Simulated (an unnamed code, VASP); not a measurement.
## HfN: VASP beside the unnamed code

File INCAR:

```
SYSTEM = HfN
PREC     = Accurate       ! precision mode
ENCUT    = 600            ! plane-wave cutoff, eV
EDIFF    = 1E-6           ! SCF threshold, eV
ISMEAR   = 0              ! smearing method
SIGMA    = 0.1            ! smearing width, eV
LREAL    = .False.        ! projectors in reciprocal space
LASPH    = .True.         ! aspherical terms in the spheres
NELM     = 120            ! most SCF steps
ALGO     = Normal         ! electronic algorithm
ISIF     = 2              ! what is computed and relaxed
LWAVE    = .False.        ! write WAVECAR
LCHARG   = .False.        ! write CHGCAR
GGA      = PE             ! functional
NBANDS   = 23             ! bands
GGA_COMPAT= .False.
```

Contents of KPOINTS:

```
regular mesh
0
Gamma
  21 21 18
  0 0 0
```

POSCAR

```
HfN
1.0
    3.1503951744      0.0000000000      0.0000000000
   -1.5751975872      2.7283222530      0.0000000000
    0.0000000000      0.0000000000      5.6913873597
Hf N
2 2
Direct
    0.0000000000      0.0000000000      0.0000000000
    0.0000000000      0.0000000000      0.5000000000
    0.3333333333      0.6666666667      0.2500000000
    0.6666666667      0.3333333333      0.7500000000
```

Input for the unnamed code:

```yaml
crystal:
  lattice:
    - [3.1503951744, 0.0, 0.0]
    - [-1.5751975872, 2.728322253, 0.0]
    - [0.0, 0.0, 5.6913873597]
  atoms:
    - { symbol: Hf, position: [0.0, 0.0, 0.0] }
    - { symbol: "N", position: [0.3333333333, 0.6666666667, 0.25] }
    - { symbol: Hf, position: [0.0, 0.0, 0.5] }
    - { symbol: "N", position: [0.6666666667, 0.3333333333, 0.75] }
basis:
  ecutwfc: 420
kpoints:
  mp_grid: { grid: [21, 21, 18] }
hamiltonian:
  xc: pbe
scf:
  occupations: { method: gaussian, width: 0.1 }
output:
  forces: true
  stress: true
  eigenvalues: true
```

Alike in both runs: task single point; functional PBE; k mesh 21 × 21 × 18; occupations gaussian, width 0.1 eV; no spin polarisation.

|  | VASP | unnamed code |
| --- | --- | --- |
| version | VASP 6.6.1 | unnamed code |
| potentials or method | VASP PAW PBE potentials, release 64 (Hf_pv, N) | scalar-relativistic, plane waves, PAW |
| plane-wave cutoff (eV) | 600 | 420 |
| valence electrons in the cell | 30 | 62 |

|  | VASP | unnamed code | unnamed code less VASP |
| --- | --- | --- | --- |
| gap on the k mesh at the Fermi level (eV) | none | none | - |
| pressure (GPa) | -2.1 | 0.0 | +2.17 |

A gap of «none» marks a metal or a gap that the smearing closes. With one functional, cell and mesh, what is left measures potentials, basis and numerics. VASP's potentials hold 30 valence electrons a cell and the unnamed code's 62, so a difference there can come from the potentials and not from the codes.

Spin-orbit coupling is off throughout.

Time and hardware:

|  | VASP | unnamed code |
| --- | --- | --- |
| wall time | not given | 41 s |
| run on | 1 core | 1 thread |
| processor | Intel Xeon 6975P-C (Granite Rapids) | Arm Neoverse V1 |
| launch command | `mpirun -np 1 vasp_std > vasp.out` | `dft run input.yaml --threads 1 --pin off --max-ram 2560MiB --backend cpu --events-out ev --progress --plain --runs-dir out` |

Each time is that of a single run on a shared host, so it is rough. A time includes anything else that the run computed. The unnamed code was a development build.
